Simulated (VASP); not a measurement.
# LuPbSe3Br (P-6m2) in VASP: notebook

Runs on LuPbSe3Br. Level: PBE. Tasks: single point.

Everything below comes from runs of VASP 6.6.1. Logs are shortened: lines on timing, memory, paths and dates and some standing lists are left out, and cuts for length are marked.

### 1 The cell of the first run

The structure is hexagonal, space group P-6m2 (No. 187). Conventional cell: a = 5.425 Å, b = 5.425 Å, c = 7.677 Å, α = 90.00°, β = 90.00°, γ = 120.00°. Lu (site symmetry -6m2) has 5 Se at 2.53 to 3.13 Å and 3 Pb at 3.13 Å within 3.3 Å. Within 4.1 Å of Pb (site symmetry -6m2) lie 3 Lu at 3.13 Å and 9 Se at 3.13 to 4.02 Å and 2 Br at 3.84 Å. Within 3.4 Å of Se (site symmetry 3m) lie 1 Lu at 2.53 Å and 1 Se at 2.63 Å and 3 Br at 3.40 Å. Within 4.1 Å of Se (site symmetry -6m2) lie 3 Pb at 3.13 Å and 3 Lu at 3.13 Å and 6 Se at 4.02 Å. Within 4.5 Å of Br (site symmetry -6m2) lie 6 Se at 3.40 Å and 2 Pb at 3.84 Å.

The cell was generated, and may not be a known phase.

### 2 Single point, PBE

INCAR

```
SYSTEM = LuPbSe3Br
PREC = Accurate ; ENCUT = 600
EDIFF = 1E-6 ; ISMEAR = 0
SIGMA = 0.15 ; LREAL = .False.
LASPH = .True. ; NELM = 120
ALGO = Normal ; ISIF = 2
LWAVE = .False. ; LCHARG = .True.
GGA = PE ; LELF = .True.
LVHAR = .True. ; NBANDS = 41
GGA_COMPAT = .False.
```

KPOINTS

```
regular mesh
0
Gamma
  3 3 2
  0 0 0
```

POSCAR

```
LuPbSe3Br
1.0
    5.4249113517      0.0000000035      0.0000000000
   -2.7124556788      4.6981110421      0.0000000000
    0.0000000000      0.0000000000      7.6774548811
Lu Pb Se Br
1 1 3 1
Direct
    0.6666666667      0.3333333333      0.5000000000
    0.0000000000      0.0000000000      0.5000000000
    0.6666666667      0.3333333333      0.1710888377
    0.6666666667      0.3333333333      0.8289111623
    0.3333333333      0.6666666667      0.5000000000
    0.0000000000      0.0000000000      0.0000000000
```

Potentials or basis: VASP PAW PBE potentials, release 64 (Lu, Pb_d, Se, Br).

Run with:

```
> cat potpaw_PBE.64/Lu/POTCAR potpaw_PBE.64/Pb_d/POTCAR potpaw_PBE.64/Se/POTCAR potpaw_PBE.64/Br/POTCAR > POTCAR
> mpirun -np 1 vasp_std > vasp.out
```

OUTCAR:

```text
SYSTEM = LuPbSe3Br
   PREC = Accurate
   ENCUT = 600
   EDIFF = 1E-6
   ISMEAR = 0
   LREAL = .False.
   LASPH = .True.
   NELM = 120
   ISIF = 2
   GGA = PE

 ion  position               nearest neighbor table
   1  0.667  0.333  0.500-   3 2.53   4 2.53   2 3.13   5 3.13   5 3.13   2 3.13   2 3.13   5 3.13

   2  0.000  0.000  0.500-   1 3.13   5 3.13   5 3.13   1 3.13   1 3.13   5 3.13
   3  0.667  0.333  0.171-   1 2.53   4 2.63
   4  0.667  0.333  0.829-   1 2.53   3 2.63
   5  0.333  0.667  0.500-   2 3.13   1 3.13   1 3.13   2 3.13   2 3.13   1 3.13
   6  0.000  0.000  0.000-

  LATTYP: Found a hexagonal cell.
 ALAT       =     5.4249113517
 C/A-ratio  =     1.4152221821

  Lattice vectors:

 A1 = (   5.4249113517,   0.0000000035,   0.0000000000)
 A2 = (  -2.7124556788,   4.6981110421,   0.0000000000)
 A3 = (   0.0000000000,   0.0000000000,   7.6774548811)

Analysis of symmetry for initial positions (statically):
=====================================================================
 Subroutine PRICEL returns:
 Original cell was already a primitive cell.

 Routine SETGRP: Setting up the symmetry group for a
 hexagonal supercell.

 Subroutine GETGRP returns: Found 12 space group operations
 (whereof 12 operations were pure point group operations)
 out of a pool of 24 trial point group operations.

The static configuration has the point symmetry D_3h.

Analysis of symmetry for dynamics (positions and initial velocities):
=====================================================================
 Subroutine PRICEL returns:
 Original cell was already a primitive cell.

 Routine SETGRP: Setting up the symmetry group for a
 hexagonal supercell.

 Subroutine GETGRP returns: Found 12 space group operations
 (whereof 12 operations were pure point group operations)
 out of a pool of 24 trial point group operations.

The dynamic configuration has the point symmetry D_3h.

 Subroutine INISYM returns: Found 12 space group operations
 (whereof 12 operations are pure point group operations),
 and found     1 'primitive' translations

----------------------------------------------------------------------------------------

                                     Primitive cell

  volume of cell :     195.6740

  direct lattice vectors                    reciprocal lattice vectors
     5.424911352  0.000000003  0.000000000     0.184334809  0.106425752  0.000000000
[... 76 lines left out ...]
   LREAL  =      F    real-space projection
   EDIFFG = 0.1E-04   stopping-criterion for IOM
   NSW    =      0    number of steps for IOM
   IBRION =     -1    ionic relax: 0-MD 1-quasi-New 2-CG
   NFREE  =      0    steps in history (QN), initial steepest desc. (CG)
   ISIF   =      2    stress and relaxation
   ISYM   =      2    0-nonsym 1-usesym 2-fastsym
   POTIM  = 0.5000    time-step for ionic-motion
   TEBEG  =    0.0;   TEEND  =   0.0 temperature during run
   PSTRESS=    0.0 pullay stress
   NELECT =      64.0000    total number of electrons
   NUPDOWN=      -1.0000    fix difference up-down
   EMIN   =  10.00;   EMAX   =-10.00  energy-range for DOS
   EFERMI =   0.00;   METHOD = LEGACY
   ISMEAR =     0;   SIGMA  =   0.15  broadening in eV -4-tet -1-fermi 0-gaus
   EFERMI_NEDOS =   21; number of points for ismear=-14 and -15
   IALGO  =     38    algorithm
   IMIX   =      4    mixing-type and parameters
     AMIX     =   0.40;   BMIX     =  1.00
     AMIX_MAG =   1.60;   BMIX_MAG =  1.00
  volume/ion in A,a.u.               =      32.61       220.08
  Fermi-wavevector in a.u.,A,eV,Ry     =   1.127951  2.131519 17.310346  1.272275
  Thomas-Fermi vector in A             =   2.264640
   LORBIT       =      0    0 simple, 1 ext, 2 COOP (PROOUT), +10 PAW based schemes
   GGA     = PE    functional components
   LHFCALC =     F    Hartree Fock is set to
   AEXX    =    0.0000 exact exchange contribution
   IVDW    =     0    specifies the selected vdW correction
   LEPSILON=     F    determine dielectric tensor
   LRPA    =     F    only Hartree local field effects (RPA)
 non-spin polarized calculation
 Gauss-broadening in eV      SIGMA  =   0.15
  energy-cutoff  :      600.00
  volume of cell :      195.67
 maximum number of plane-waves:      6543
 NGX is ok and might be reduce to    48

 number of electron      63.9999999 magnetization

 Free energy of the ion-electron system (eV)
  ---------------------------------------------------
  ext. energy  EPLUGINS =         0.00000000
  ---------------------------------------------------
  free energy    TOTEN  =       -20.32858394 eV

  energy without entropy =      -20.22749129  energy(sigma->0) =      -20.27803761

 E-fermi :   1.5518     XC(G=0):  -8.5373

 val. band max:        1.5476568299   @ k =   0.3333  -0.0000   0.5000
 cond. band min:       1.6353639553   @ k =   0.3333  -0.0000   0.0000
 fundamental gap:      0.0877071254
 Fermi energy:         1.5518182089

 k-point     1 :       0.0000    0.0000    0.0000
  band No.  band energies     occupation
      1     -54.5408      2.00000
      2     -25.3276      2.00000
      3     -25.3276      2.00000
      4     -25.1995      2.00000
      5     -16.0445      2.00000
      6     -15.9956      2.00000
[... 253 lines left out ...]
     40       5.5421      0.00000
     41       6.3456      0.00000

------------------------ aborting loop because EDIFF is reached ----------------------------------------

  FORCE on cell =-STRESS in cart. coord.  units (eV):
  Direction    XX          YY          ZZ          XY          YZ          ZX
  --------------------------------------------------------------------------------------
  -------------------------------------------------------------------------------------
  Total        0.9884777      0.9884777      0.1405275      0.0000000      0.0000000     -0.0000000
  in kB        8.0936472      8.0936472      1.1506382      0.0000000      0.0000000     -0.0000000
  external PRESSURE =       5.7793108 kB  Pullay stress =       0.0000000 kB

 VOLUME and BASIS-vectors are now :
 -----------------------------------------------------------------------------
  energy-cutoff  :      600.00
  volume of cell :      195.67
      direct lattice vectors                 reciprocal lattice vectors
     5.424911352  0.000000003  0.000000000     0.184334809  0.106425752  0.000000000
    -2.712455679  4.698111042  0.000000000    -0.000000000  0.212851504  0.000000000
     0.000000000  0.000000000  7.677454881     0.000000000  0.000000000  0.130251498

 POSITION                                       TOTAL-FORCE (eV/Angst)
 -----------------------------------------------------------------------------------
      2.71246      1.56604      3.83873         0.000000     -0.000000      0.000000
      0.00000      0.00000      3.83873        -0.000000      0.000000      0.000000
      2.71246      1.56604      1.31353         0.000000      0.000000     -0.050506
      2.71246      1.56604      6.36393         0.000000      0.000000      0.050506
     -0.00000      3.13207      3.83873        -0.000000      0.000000      0.000000
      0.00000      0.00000      0.00000        -0.000000      0.000000      0.000000
 -----------------------------------------------------------------------------------
    total drift:                               -0.000001      0.000001      0.000000

  FREE ENERGIE OF THE ION-ELECTRON SYSTEM (eV)
  ---------------------------------------------------
  free  energy   TOTEN  =       -20.3285839387 eV

  energy  without entropy=      -20.2274912858  energy(sigma->0) =      -20.27803761
```

OSZICAR:

```text
N       E                     dE             d eps       ncg     rms          rms(c)
DAV:   1     0.631624315190E+03    0.63162E+03   -0.28730E+04   705   0.383E+03
DAV:   2     0.836139236277E+02   -0.54801E+03   -0.52129E+03   572   0.736E+02
DAV:   3    -0.118991319746E+02   -0.95513E+02   -0.89201E+02   637   0.180E+02
DAV:   4    -0.210153570264E+02   -0.91162E+01   -0.89020E+01   728   0.518E+01
DAV:   5    -0.217228287355E+02   -0.70747E+00   -0.70529E+00   808   0.114E+01    0.758E+00
DAV:   6    -0.204516926641E+02    0.12711E+01   -0.23538E+00   840   0.223E+01    0.410E+00
DAV:   7    -0.204032462828E+02    0.48446E-01   -0.97036E-01   727   0.607E+00    0.243E+00
DAV:   8    -0.203503272593E+02    0.52919E-01   -0.37482E-01   728   0.333E+00    0.119E+00
DAV:   9    -0.203304022534E+02    0.19925E-01   -0.95005E-02   639   0.167E+00    0.392E-01
DAV:  10    -0.203282966639E+02    0.21056E-02   -0.13191E-02   752   0.702E-01    0.170E-01
DAV:  11    -0.203286473208E+02   -0.35066E-03   -0.25045E-03   744   0.427E-01    0.832E-02
DAV:  12    -0.203285834438E+02    0.63877E-04   -0.70546E-04   712   0.158E-01    0.310E-02
DAV:  13    -0.203285818084E+02    0.16354E-05   -0.10417E-04   623   0.610E-02    0.983E-03
DAV:  14    -0.203285831125E+02   -0.13041E-05   -0.92905E-06   584   0.194E-02    0.481E-03
DAV:  15    -0.203285839387E+02   -0.82621E-06   -0.27058E-06   479   0.121E-02
   1 F= -.20328584E+02 E0= -.20278038E+02  d E =-.101093E+00
```

stdout:

```text
POSCAR found type information on POSCAR LuPbSeBr
 POSCAR found :  4 types and       6 ions
 scaLAPACK will be used
 LDA part: xc-table for (Slater+PW92), standard interpolation
 POSCAR, INCAR and KPOINTS ok, starting setup
 FFT: planning ... GRIDC
 FFT: planning ... GRID_SOFT
 FFT: planning ... GRID
 WAVECAR not read
 entering main loop
```

Wall time 2.1 min (1 thread of Intel Xeon 8481C, shared host); peak memory 0.43 GiB.

What came out:

| Quantity | Value |
| --- | --- |
| Free energy | -20.3286 eV |
| Pressure | 0.6 GPa |
| Largest force | 0.051 eV/Å |
| Band gap on the k mesh | zero (bands 32 and 33 overlap by 0.81 eV) |

Forces on the atoms (eV/Å):
```
Lu   0.000  0.000  0.000
Pb   0.000  0.000  0.000
Se   0.000  0.000 -0.051
Se   0.000  0.000  0.051
Se   0.000  0.000  0.000
Br   0.000  0.000  0.000
```

Stress tensor (GPa, compression positive):
```
0.81 0.00 0.00
0.00 0.81 0.00
0.00 0.00 0.12
```

Caveat: the k points lie up to 0.45 Å⁻¹ apart, too coarse for converged energies and pressures of a metal; spin-orbit coupling is left out, which moves the levels of the heavy elements.

### 3 Single point, PBE

This run uses another cell than the first one, of 26.33 Å³/atom.

INCAR

```
ALGO     = Normal         # electronic algorithm
EDIFF    = 1E-6           # SCF threshold, eV
ENCUT    = 600            # plane-wave cutoff, eV
GGA      = PE             # functional
GGA_COMPAT= False        
ISIF     = 2              # what is computed and relaxed
ISMEAR   = 0              # smearing method
LASPH    = True           # aspherical terms in the spheres
LCHARG   = True           # write CHGCAR
LELF     = True           # ELF
LREAL    = False          # projectors in reciprocal space
LVHAR    = True         
LWAVE    = False          # write WAVECAR
NBANDS   = 41             # bands
NELM     = 120            # most SCF steps
PREC     = Accurate       # precision mode
SIGMA    = 0.15           # smearing width, eV
```

KPOINTS

```
k-points
0
Gamma
  2 2 3
```

POSCAR

```
LuPbSe3Br
1.0
    5.7780259357      0.0000000000      0.0000000000
   -2.8890129678      5.0039172440      0.0000000000
    0.0000000000      0.0000000000      5.4635142074
Lu Pb Se Br
1 1 3 1
Direct
    0.0000000000      0.0000000000      0.0000000000
    0.3333333333      0.6666666667      0.0000000000
    0.0049869781      0.5024934891      0.5000000000
    0.4975065109      0.5024934891      0.5000000000
    0.4975065109      0.9950130219      0.5000000000
    0.6666666667      0.3333333333      0.0000000000
```

Potentials or basis: VASP PAW PBE potentials, release 64 (Lu, Pb_d, Se, Br).

Run with:

```
> cat potpaw_PBE.64/Lu/POTCAR potpaw_PBE.64/Pb_d/POTCAR potpaw_PBE.64/Se/POTCAR potpaw_PBE.64/Br/POTCAR > POTCAR
> mpirun -np 1 vasp_std > vasp.out
```

Wall time 56 s (1 thread of Intel Xeon (Emerald Rapids), shared host); peak memory 0.35 GiB.

It converged, with:

| Item | Value |
| --- | --- |
| Free energy | -20.3198 eV |
| Pressure | 0.1 GPa |
| Largest force | 0.007 eV/Å |
| Band gap on the k mesh | zero (bands 32 and 33 overlap by 0.53 eV) |

Forces on the atoms (eV/Å):
```
Lu   0.000  0.000  0.000
Pb   0.000  0.000  0.000
Se  -0.006 -0.004  0.000
Se   0.006 -0.004  0.000
Se   0.000  0.007  0.000
Br   0.000  0.000  0.000
```

Stress tensor (GPa, compression positive):
```
0.00 0.00 0.00
0.00 0.00 0.00
0.00 0.00 0.31
```

Levels at points of the mesh, in eV from the Fermi level:
```tsv
k point	band 28	band 29	band 30	band 31	band 32	band 33	band 34	band 35
(0.00, 0.00, 0.00)	-1.97	-1.47	-1.47	-0.56	0.03	0.03	0.89	0.89
(0.50, 0.00, 0.00)	-2.11	-1.78	-1.75	-1.50	-0.13	-0.11	0.29	1.27
```

Caveat: the k points lie up to 0.63 Å⁻¹ apart, too coarse for converged energies and pressures of a metal; spin-orbit coupling is left out, which moves the levels of the heavy elements.

The gap in the log of VASP goes by the Fermi energy; the results here count the filled bands.